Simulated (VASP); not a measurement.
PtS2: single point with PBE+D3(BJ)

System: PtS2, a slab with vacuum.

```
CELL_PARAMETERS angstrom
3.54123 0.00000 0.00000
-1.77062 3.06680 0.00000
0.00000 0.00000 22.46779
ATOMIC_POSITIONS crystal
Pt 0.00000 0.00000 0.25556
Pt 0.00000 0.00000 0.49697
S 0.33333 0.66667 0.31084
S 0.66667 0.33333 0.20029
S 0.66667 0.33333 0.55225
S 0.33333 0.66667 0.44169
```

- Program: VASP 6.6.1
- Task: single point
- Functional: PBE
- Dispersion: D3(BJ)
- Potentials or basis: VASP PAW PBE potentials, release 64 (Pt, S)
- Cutoff: 400 eV
- k mesh: 9 × 9 × 1
- Occupations: gaussian, width 0.05 eV
- Spin: no spin polarisation

```yaml
Largest_force: 0.615 eV/Å
Band_gap_on_the_k_mesh: 0.81 eV (least direct gap 0.99 eV)
Dispersion_energy_per_atom: -0.331 eV
```

Forces on the atoms (eV/Å):
```
Pt   0.000  0.000 -0.043
Pt   0.000  0.000  0.043
S    0.000  0.000 -0.615
S    0.000  0.000  0.014
S    0.000  0.000 -0.014
S    0.000  0.000  0.615
```

Levels at points of the mesh, in eV from the valence-band top:
```tsv
k point	band 20	band 21	band 22	band 23	band 24	band 25
(0.00, 0.00, 0.00)	-0.98	-0.98	-0.43	2.29	2.29	2.55
```

Run time: 100 s on 1 thread of Intel(R) Xeon(R) Processor (Emerald Rapids) (shared host), peak memory 0.3 GiB.

Caveat: spin-orbit coupling is left out, which moves the levels of the heavy elements.
